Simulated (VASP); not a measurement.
# SnGe2 (Fm-3m) in VASP: notebook

SnGe2 is run at these levels: LDA; tasks: relaxation of cell and atoms.

All numbers are computed with VASP 6.6.1; they aren't measurements. Logs are shortened: lines on timing, memory, paths and dates and some standing lists are left out, and cuts for length are marked.

## Step 1: The cell of the first run

It takes space group Fm-3m (No. 225, cubic). Conventional cell: a = 6.620 Å, b = 6.620 Å, c = 6.620 Å, α = 90.00°, β = 90.00°, γ = 90.00°. Sn (site symmetry m-3m) has 8 Ge at 2.87 Å within 3.8 Å. Within 3.8 Å of Ge (site symmetry -43m) lie 4 Sn at 2.87 Å and 6 Ge at 3.31 Å.

## Step 2: Relaxation of cell and atoms, LDA, target pressure 4 GPa, at which the enthalpy is minimised

The input, INCAR:

```
ALGO     = Normal         # electronic algorithm
EDIFF    = 1E-6           # SCF threshold, eV
EDIFFG   = -0.001         # ionic threshold
ENCUT    = 600            # plane-wave cutoff, eV
GGA      = CA             # functional
IBRION   = 2              # ionic algorithm
ISIF     = 3              # what is computed and relaxed
ISMEAR   = -1             # smearing method
LASPH    = True           # aspherical terms in the spheres
LCHARG   = False          # write CHGCAR
LREAL    = False          # projectors in reciprocal space
LWAVE    = False          # write WAVECAR
NELM     = 80             # most SCF steps
NSW      = 80             # ionic steps
PREC     = Accurate       # precision mode
PSTRESS  = 40.0         
SIGMA    = 0.15           # smearing width, eV
```

The input, KPOINTS:

```
k-points
0
Gamma
  12 12 12
```

The input, POSCAR:

```
SnGe2
1.0
    0.0000000000      3.3099003037      3.3099003037
    3.3099003037      0.0000000000      3.3099003037
    3.3099003037      3.3099003037      0.0000000000
Sn Ge
1 2
Direct
    0.0000000000      0.0000000000      0.0000000000
    0.7500000000      0.7500000000      0.7500000000
    0.2500000000      0.2500000000      0.2500000000
```

Potentials or basis: VASP PAW LDA potentials, release 64 (Sn_d, Ge_d).

Run with:

```bash
$ cat potpaw_LDA.64/Sn_d/POTCAR potpaw_LDA.64/Ge_d/POTCAR > POTCAR
$ mpirun -np 1 vasp_std > vasp.out
```

OUTCAR:

```text
EDIFF = 1E-6
   EDIFFG = -0.001
   ENCUT = 600
   GGA = CA
   IBRION = 2
   ISIF = 3
   ISMEAR = -1
   LASPH = True
   LREAL = False
   NELM = 80
   NSW = 80
   PREC = Accurate
   PSTRESS = 40.0

 ion  position               nearest neighbor table
   1  0.000  0.000  0.000-   2 2.87   2 2.87   2 2.87   3 2.87   3 2.87   3 2.87   3 2.87   2 2.87

   2  0.750  0.750  0.750-   1 2.87   1 2.87   1 2.87   1 2.87
   3  0.250  0.250  0.250-   1 2.87   1 2.87   1 2.87   1 2.87

  LATTYP: Found a face centered cubic cell.
 ALAT       =     6.6198006074

  Lattice vectors:

 A1 = (   0.0000000000,   3.3099003037,   3.3099003037)
 A2 = (   3.3099003037,   0.0000000000,   3.3099003037)
 A3 = (   3.3099003037,   3.3099003037,   0.0000000000)

Analysis of symmetry for initial positions (statically):
=====================================================================
 Subroutine PRICEL returns:
 Original cell was already a primitive cell.

 Routine SETGRP: Setting up the symmetry group for a
 face centered cubic supercell.

 Subroutine GETGRP returns: Found 48 space group operations
 (whereof 48 operations were pure point group operations)
 out of a pool of 48 trial point group operations.

The static configuration has the point symmetry O_h .

Analysis of symmetry for dynamics (positions and initial velocities):
=====================================================================
 Subroutine PRICEL returns:
 Original cell was already a primitive cell.

 Routine SETGRP: Setting up the symmetry group for a
 face centered cubic supercell.

 Subroutine GETGRP returns: Found 48 space group operations
 (whereof 48 operations were pure point group operations)
 out of a pool of 48 trial point group operations.

The dynamic configuration has the point symmetry O_h .

 Subroutine INISYM returns: Found 48 space group operations
 (whereof 48 operations are pure point group operations),
 and found     1 'primitive' translations

----------------------------------------------------------------------------------------

                                     Primitive cell

  volume of cell :      72.5228

  direct lattice vectors                    reciprocal lattice vectors
     0.000000000  3.309900304  3.309900304    -0.151061952  0.151061952  0.151061952
     3.309900304  0.000000000  3.309900304     0.151061952 -0.151061952  0.151061952
     3.309900304  3.309900304  0.000000000     0.151061952  0.151061952 -0.151061952

  length of vectors
     4.680905900  4.680905900  4.680905900     0.261646976  0.261646976  0.261646976

  position of ions in fractional coordinates (direct lattice)
     0.000000000  0.000000000  0.000000000
     0.750000000  0.750000000  0.750000000
     0.250000000  0.250000000  0.250000000

  ion indices of the primitive-cell ions
   primitive index   ion index
                 1           1
                 2           2
                 3           3

----------------------------------------------------------------------------------------

 KPOINTS: k-points

Automatic generation of k-mesh.
 Grid dimensions read from file:
 generate k-points for:   12   12   12

 Generating k-lattice:

  Cartesian coordinates                     Fractional coordinates (reciprocal lattice)
    -0.012588496  0.012588496  0.012588496     0.083333333  0.000000000  0.000000000
     0.012588496 -0.012588496  0.012588496     0.000000000  0.083333333  0.000000000
     0.012588496  0.012588496 -0.012588496     0.000000000  0.000000000  0.083333333

  Length of vectors
     0.021803915  0.021803915  0.021803915

  Shift w.r.t. Gamma in fractional coordinates (k-lattice)
     0.000000000  0.000000000  0.000000000

 Subroutine IBZKPT returns following result:
 ===========================================

 Found     72 irreducible k-points:

 Following reciprocal coordinates:
            Coordinates               Weight
  0.000000  0.000000  0.000000      1.000000
  0.083333  0.000000  0.000000      8.000000
  0.166667  0.000000  0.000000      8.000000
  0.250000  0.000000  0.000000      8.000000
  0.333333  0.000000  0.000000      8.000000
  0.416667  0.000000  0.000000      8.000000
[... 16 lines left out ...]
  0.500000  0.166667  0.000000     24.000000
 -0.416667  0.166667  0.000000     24.000000
 [... further k-points ...]
   k-points           NKPTS =     72   k-points in BZ     NKDIM =     72   number of bands    NBANDS=     25
   number of dos      NEDOS =    301   number of ions     NIONS =      3
   total plane-waves  NPLWV =  64000
   dimension x,y,z NGX =    40 NGY =   40 NGZ =   40
   dimension x,y,z NGXF=    80 NGYF=   80 NGZF=   80
   ions per type =               1   2
   NGX,Y,Z   is equivalent  to a cutoff of  14.21, 14.21, 14.21 a.u.
   NGXF,Y,Z  is equivalent  to a cutoff of  28.41, 28.41, 28.41 a.u.
 SYSTEM =  unknown system
   PREC   = accura    normal or accurate (medium, high low for compatibility)
   ISTART =      0    job   : 0-new  1-cont  2-samecut
   ICHARG =      2    charge: 1-file 2-atom 10-const
   ISPIN  =      1    spin polarized calculation?
   LNONCOLLINEAR =      F non collinear calculations
   LSORBIT =      F    spin-orbit coupling
   LASPH  =      T    aspherical Exc in radial PAW
   ENCUT  =  600.0 eV  44.10 Ry    6.64 a.u.   9.35  9.35  9.35*2*pi/ulx,y,z
   NELM   =     80;   NELMIN=  2; NELMDL= -5     # of ELM steps
   EDIFF  = 0.1E-05   stopping-criterion for ELM
   LREAL  =      F    real-space projection
   EDIFFG = -.1E-02   stopping-criterion for IOM
   NSW    =     80    number of steps for IOM
   IBRION =      2    ionic relax: 0-MD 1-quasi-New 2-CG
   NFREE  =      1    steps in history (QN), initial steepest desc. (CG)
   ISIF   =      3    stress and relaxation
   ISYM   =      2    0-nonsym 1-usesym 2-fastsym
   POTIM  = 0.5000    time-step for ionic-motion
   TEBEG  =    0.0;   TEEND  =   0.0 temperature during run
   PSTRESS=   40.0 pullay stress
   NELECT =      42.0000    total number of electrons
   NUPDOWN=      -1.0000    fix difference up-down
   EMIN   =  10.00;   EMAX   =-10.00  energy-range for DOS
   EFERMI =   0.00;   METHOD = LEGACY
   ISMEAR =    -1;   SIGMA  =   0.15  broadening in eV -4-tet -1-fermi 0-gaus
   EFERMI_NEDOS =   21; number of points for ismear=-14 and -15
   IALGO  =     38    algorithm
   IMIX   =      4    mixing-type and parameters
     AMIX     =   0.40;   BMIX     =  1.00
     AMIX_MAG =   1.60;   BMIX_MAG =  1.00
  volume/ion in A,a.u.               =      24.17       163.14
  Fermi-wavevector in a.u.,A,eV,Ry     =   1.364582  2.578686 25.335197  1.862084
  Thomas-Fermi vector in A             =   2.490885
   LORBIT       =      0    0 simple, 1 ext, 2 COOP (PROOUT), +10 PAW based schemes
   GGA     = CA    functional components
   LHFCALC =     F    Hartree Fock is set to
   AEXX    =    0.0000 exact exchange contribution
   IVDW    =     0    specifies the selected vdW correction
   LEPSILON=     F    determine dielectric tensor
   LRPA    =     F    only Hartree local field effects (RPA)
 conjugate gradient relaxation of ions
 non-spin polarized calculation
  energy-cutoff  :      600.00
  volume of cell :       72.52
 maximum number of plane-waves:      2452
 NGX is ok and might be reduce to    40

--------------------------------------- Ionic step        1  -------------------------------------------

 number of electron      41.9999981 magnetization

 Free energy of the ion-electron system (eV)
  ---------------------------------------------------
  ext. energy  EPLUGINS =         0.00000000
  ---------------------------------------------------
  free energy    TOTEN  =       -13.81238335 eV

  energy without entropy =      -13.69318831  energy(sigma->0) =      -13.75278583

------------------------ aborting loop because EDIFF is reached ----------------------------------------

  FORCE on cell =-STRESS in cart. coord.  units (eV):
  Direction    XX          YY          ZZ          XY          YZ          ZX
  --------------------------------------------------------------------------------------
  -------------------------------------------------------------------------------------
  Total        0.0022677      0.0022677      0.0022677      0.0000000     -0.0000000      0.0000000
  in kB        0.0500978      0.0500978      0.0500978      0.0000000     -0.0000000      0.0000000
  external PRESSURE =     -39.9499022 kB  Pullay stress =      40.0000000 kB
[... 96 lines left out ...]
  FREE ENERGIE OF THE ION-ELECTRON SYSTEM (eV)
  ---------------------------------------------------
  free  energy   TOTEN  =       -13.7624953270 eV

  energy  without entropy=      -13.6476578699  energy(sigma->0) =      -13.70507660

  enthalpy is  TOTEN    =       -12.0556855686 eV   P V=        1.7068097583

[... ionic steps 4 to 12 ...]

--------------------------------------- Ionic step       13  -------------------------------------------

 number of electron      42.0000016 magnetization

------------------------ aborting loop because EDIFF is reached ----------------------------------------

  FORCE on cell =-STRESS in cart. coord.  units (eV):
  Direction    XX          YY          ZZ          XY          YZ          ZX
  --------------------------------------------------------------------------------------
  -------------------------------------------------------------------------------------
  Total        1.7182762      1.7182762      1.7182762      0.0000000      0.0000000      0.0000000
  in kB       40.2820522     40.2820522     40.2820522      0.0000000      0.0000000      0.0000000
  external PRESSURE =       0.2820522 kB  Pullay stress =      40.0000000 kB
[... 63 lines left out ...]
  enthalpy is  TOTEN    =       -12.0556877310 eV   P V=        1.7063130643

--------------------------------------- Ionic step       15  -------------------------------------------

 number of electron      42.0000016 magnetization

 Free energy of the ion-electron system (eV)
  ---------------------------------------------------
  ext. energy  EPLUGINS =         0.00000000
  ---------------------------------------------------
  free energy    TOTEN  =       -13.76203468 eV

  energy without entropy =      -13.64721712  energy(sigma->0) =      -13.70462590

 E-fermi :   6.5856     XC(G=0): -10.7206

 val. band max:        6.5820223229   @ k =   0.0833   0.0833   0.0000
 cond. band min:       6.6292729922   @ k =  -0.3333   0.1667   0.0000
 fundamental gap:      0.0472506693
 Fermi energy:         6.5856193919

 k-point     1 :       0.0000    0.0000    0.0000
  band No.  band energies     occupation
      1     -18.3313      2.00000
      2     -18.3313      2.00000
      3     -18.3184      2.00000
      4     -18.3184      2.00000
      5     -18.3184      2.00000
      6     -18.2926      2.00000
[... 661 lines left out ...]
     24       9.6725      0.00000
     25      11.3808      0.00000

 [... further k-points ...]
[... 5 lines left out ...]
  --------------------------------------------------------------------------------------
  -------------------------------------------------------------------------------------
  Total        1.7036782      1.7036782      1.7036782      0.0000000      0.0000000     -0.0000000
  in kB       39.9374345     39.9374345     39.9374345      0.0000000      0.0000000     -0.0000000
  external PRESSURE =      -0.0625655 kB  Pullay stress =      40.0000000 kB
[... 18 lines left out ...]
  FREE ENERGIE OF THE ION-ELECTRON SYSTEM (eV)
  ---------------------------------------------------
  free  energy   TOTEN  =       -13.7620346770 eV

  energy  without entropy=      -13.6472171160  energy(sigma->0) =      -13.70462590

  enthalpy is  TOTEN    =       -12.0556875417 eV   P V=        1.7063471353

 reached required accuracy - stopping structural energy minimisation
```

Wall time 29 min (1 thread of AMD EPYC 7R13, shared host); peak memory 0.3 GiB.

Results:

```
Free energy                                                : -13.7620 eV
Relaxed volume                                             : 22.78 Å³/atom
Relaxed cell                                               : a = 4.589 Å, b = 4.589 Å, c = 4.589 Å, α = 60.00°, β = 60.00°, γ = 60.00°
Space group after relaxing (to 0.1 Å)                      : Fm-3m (No. 225)
Energy change on relaxing (the run minimises the enthalpy) : +16.8 meV/atom
Ionic steps                                                : 15
Pressure after relaxing                                    : 4.0 GPa
Band gap on the k mesh                                     : zero (bands 21 and 22 overlap by 1.81 eV)
```

The path:
| step | energy change (eV) | largest force (eV/Å) | pressure (GPa) | volume (Å³) |
| --- | --- | --- | --- | --- |
| 1 | 0.0000 | 0.0000 | 0.01 | 72.52 |
| 2 | 0.1133 | 0.0000 | 6.29 | 66.38 |
| 3 | 0.0499 | 0.0000 | 3.93 | 68.37 |
| 4 | 0.0519 | 0.0000 | 4.10 | 68.28 |
| 5 | 0.0488 | 0.0000 | 3.87 | 68.41 |
| 6 | 0.0503 | 0.0000 | 4.02 | 68.35 |
| 7 | 0.0501 | 0.0000 | 3.99 | 68.35 |
| 8 | 0.0502 | 0.0000 | 3.94 | 68.35 |
| 9 | 0.0503 | 0.0000 | 3.97 | 68.35 |
| 10 | 0.0513 | 0.0000 | 4.04 | 68.31 |
| 11 | 0.0508 | 0.0000 | 4.04 | 68.33 |
| 12 | 0.0505 | 0.0000 | 4.01 | 68.34 |
| 13 | 0.0505 | 0.0000 | 4.03 | 68.34 |
| 14 | 0.0504 | 0.0000 | 4.02 | 68.35 |
| 15 | 0.0503 | 0.0000 | 3.99 | 68.35 |

Final structure:
```
Sn Ge
1.0
     0.00000    3.24511    3.24511
     3.24511    0.00000    3.24511
     3.24511    3.24511    0.00000
Sn Ge
1 2
Direct
  0.00000 0.00000 0.00000
  0.75000 0.75000 0.75000
  0.25000 0.25000 0.25000
```

Levels at points of the mesh, in eV from the Fermi level:
| k point | band 18 | band 19 | band 20 | band 21 | band 22 | band 23 | band 24 | band 25 |
| --- | --- | --- | --- | --- | --- | --- | --- | --- |
| (0.00, 0.00, 0.00) | -1.43 | -1.38 | -1.38 | -1.38 | -0.75 | -0.75 | -0.75 | 3.20 |
| (0.50, 0.00, 0.00) | -4.65 | -2.65 | -2.65 | -0.76 | -0.55 | -0.55 | 4.39 | 5.44 |
| (0.50, 0.50, 0.00) | -7.28 | -4.48 | -4.48 | -0.93 | 3.70 | 3.70 | 4.84 | 5.03 |

Caveat: the cell is relaxed towards a set pressure, so the run minimises the enthalpy, not the energy; spin-orbit coupling is left out, which moves the levels of the heavy elements.

(Part 1 of 2 ends here.)

The gap in the log of VASP goes by the Fermi energy; the results here count the filled bands.